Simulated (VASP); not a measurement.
**CsPbCl3: single point with PBE+D3(BJ)**

CsPbCl3:

```
CELL_PARAMETERS angstrom
5.71493 0.00000 0.00000
0.00000 5.71493 0.00000
0.00000 0.00000 5.71493
ATOMIC_POSITIONS crystal
Cs 0.00000 0.00000 0.00000
Pb 0.50000 0.50000 0.50000
Cl 0.50000 0.50000 0.00000
Cl 0.00000 0.50000 0.50000
Cl 0.50000 0.00000 0.50000
```

```
Program                : VASP 6.6.1
Task                   : single point
Functional             : PBE
Dispersion             : D3(BJ)
Potentials or basis    : VASP PAW PBE potentials, release 64 (Cs_sv, Pb_d, Cl)
Cutoff                 : 500 eV
k mesh                 : 4 × 4 × 4
Occupations            : gaussian, width 0.01 eV
Spin                   : no spin polarisation
Dipole correction      : no
Further INCAR settings : ALGO = Normal; EDIFF = 1e-06; NBANDS = 30
```

The pressure is -0.5 GPa. The band gap on the k mesh is 2.17 eV and the dispersion energy per atom is -0.189 eV.

Levels at points of the mesh, in eV from the valence-band top:
```csv
k point,band 18,band 19,band 20,band 21,band 22,band 23,band 24,band 25,band 26,band 27
"(0.00, 0.00, 0.00)",-2.19,-2.19,-2.11,-2.11,-2.11,3.62,4.68,4.68,5.57,5.57
"(0.50, 0.00, 0.00)",-2.29,-2.29,-2.20,-2.20,-1.47,3.13,4.94,5.39,5.39,5.51
"(0.50, 0.50, 0.00)",-2.37,-2.36,-2.36,-1.82,-0.71,2.69,2.69,5.03,5.67,5.93
"(0.50, 0.50, 0.50)",-2.37,-1.81,-1.81,-1.81,0.00,2.17,2.17,2.17,5.39,5.85
```

Wall time 51 s on 1 thread of Intel Xeon 8481C (shared host), peak memory 0.28 GiB.

Caveat: three body term missing; spin-orbit coupling is left out, which moves the levels of the heavy elements. A k mesh can miss the band edges.
